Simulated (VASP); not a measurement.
Wanted: the native input for a VASP 6.6.1 run.

| Item | Value |
| --- | --- |
| Task | relaxation of cell and atoms |
| Functional | r2SCAN |
| Potentials or basis | VASP PAW PBE potentials, release 64 (Ge_d) |
| Cutoff | 600 eV |
| k mesh | 6 × 6 × 6 |
| Occupations | methfessel-paxton, width 0.05 eV |
| Spin | no spin polarisation |
| Target pressure | 40 GPa |
| Dipole correction | no |
| Further INCAR settings | ALGO = Normal; EDIFF = 1e-07; IBRION = 2; EDIFFG = -0.01; NSW = 60; ISIF = 3 |

Crystal: Ge.

```
Ge
1.0
     0.00000    2.83000    2.83000
     2.83000    0.00000    2.83000
     2.83000    2.83000    0.00000
Ge
2
Direct
  0.00000 0.00000 0.00000
  0.25000 0.25000 0.25000
```

One way to write it, as run:

POSCAR

```
Ge
1.0
    0.0000000000      2.8300000000      2.8300000000
    2.8300000000      0.0000000000      2.8300000000
    2.8300000000      2.8300000000      0.0000000000
Ge
2
Direct
    0.0000000000      0.0000000000      0.0000000000
    0.2500000000      0.2500000000      0.2500000000
```

INCAR.step1

```
SYSTEM = Ge
PREC = Accurate
ENCUT = 600
ISMEAR = 1
SIGMA = 0.05
LREAL = .False.
LASPH = .True.
NELM = 100
GGA = PE
ALGO = Normal
EDIFF = 1E-4
LWAVE = .True.
LCHARG = .False.
```

INCAR.step2

```
SYSTEM = Ge
PREC = Accurate
ENCUT = 600
EDIFF = 1E-7
ISMEAR = 1
SIGMA = 0.05
LREAL = .False.
LASPH = .True.
NELM = 100
ALGO = Normal
ISIF = 3
LWAVE = .False.
LCHARG = .False.
METAGGA = R2SCAN
LMIXTAU = .True.
IBRION = 2
NSW = 60
EDIFFG = -0.01
PSTRESS = 400.0
ISTART = 1
```

KPOINTS

```
regular mesh
0
Gamma
  6 6 6
  0 0 0
```

Potentials or basis: VASP PAW PBE potentials, release 64 (Ge_d).

Run with:

```bash
$ cat potpaw_PBE.64/Ge_d/POTCAR > POTCAR
$ cp INCAR.step1 INCAR
$ mpirun -np 1 vasp_std > vasp.out
$ cp INCAR.step2 INCAR
$ mpirun -np 1 vasp_std > vasp.out
```

It gave:

```yaml
Relaxed_volume: 17.14 Å³/atom
Relaxed_cell: a = 3.647 Å, b = 3.647 Å, c = 3.647 Å, α = 60.00°, β = 60.00°, γ = 60.00°
Space_group_after_relaxing_to_0.1_Å: Fd-3m (No. 227)
Energy_change_on_relaxing_the_run_minimises_the_enthalpy: +545.4 meV/atom
Ionic_steps: 17
Pressure_after_relaxing: 40.0 GPa
Band_gap_on_the_k_mesh: 0.41 eV (least direct gap 2.72 eV)
```

Caveat: the cell is relaxed towards a set pressure, so the run minimises the enthalpy, not the energy; the volume moved by over 15 % at a fixed basis, so the end points are rough; the PAW data sets were made with another functional, which shifts forces and pressure a little.

It took 10 min on 1 thread of Intel Xeon 8481C (shared host), peak memory 0.21 GiB.
